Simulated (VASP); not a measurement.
Set up this calculation in VASP 6.6.1, as the native input.

```
Task                   : single point
Functional             : PBE
Potentials or basis    : VASP PAW PBE potentials, release 64 (Be, Zn, Se)
Cutoff                 : 600 eV
k mesh                 : 2 × 2 × 2
Occupations            : gaussian, width 0.15 eV
Spin                   : no spin polarisation
Dipole correction      : no
Further INCAR settings : ALGO = Normal; EDIFF = 1e-06; NBANDS = 41
```

The structure of BeZn3Se4 lies in POSCAR:

```
BeZn3Se4
1.0
    5.4010254186      0.0000000000      0.0000000000
    0.0000000000      5.4010254186      0.0000000000
    0.0000000000      0.0000000000      5.4010254186
Be Zn Se
1 3 4
Direct
    0.0000000000      0.0000000000      0.0000000000
    0.5000000000      0.0000000000      0.0000000000
    0.0000000000      0.5000000000      0.0000000000
    0.0000000000      0.0000000000      0.5000000000
    0.5000000000      0.5000000000      0.5000000000
    0.0000000000      0.5000000000      0.5000000000
    0.5000000000      0.0000000000      0.5000000000
    0.5000000000      0.5000000000      0.0000000000
```

The cell was generated, and may not be a known phase.

The input as run:

INCAR

```
SYSTEM = BeZn3Se4
PREC     = Accurate       ! precision mode
ENCUT    = 600            ! plane-wave cutoff, eV
EDIFF    = 1E-6           ! SCF threshold, eV
ISMEAR   = 0              ! smearing method
SIGMA    = 0.15           ! smearing width, eV
LREAL    = .FALSE.        ! projectors in reciprocal space
LASPH    = .TRUE.         ! aspherical terms in the spheres
NELM     = 120            ! most SCF steps
ALGO     = Normal         ! electronic algorithm
ISIF     = 2              ! what is computed and relaxed
LWAVE    = .FALSE.        ! write WAVECAR
LCHARG   = .FALSE.        ! write CHGCAR
GGA      = PE             ! functional
NBANDS   = 41             ! bands
GGA_COMPAT= .FALSE.
```

KPOINTS

```
Automatic mesh
0
G
  2 2 2
  0 0 0
```

Potentials or basis: VASP PAW PBE potentials, release 64 (Be, Zn, Se).

Command:

```bash
$ cat potpaw_PBE.64/Be/POTCAR potpaw_PBE.64/Zn/POTCAR potpaw_PBE.64/Se/POTCAR > POTCAR
$ mpirun -np 1 vasp_std > vasp.out
```

Results of the run:

```yaml
Pressure: -0.1 GPa
Band_gap_on_the_k_mesh: zero (bands 31 and 32 overlap by 0.73 eV)
```

Caveat: the k points lie up to 0.58 Å⁻¹ apart, too coarse for converged energies and pressures of a metal; semilocal functionals underestimate gaps, and a narrow one can read as zero.

Run time: 42 s on 1 thread of Intel Xeon 8481C, with other jobs on the host, peak memory 0.32 GiB.
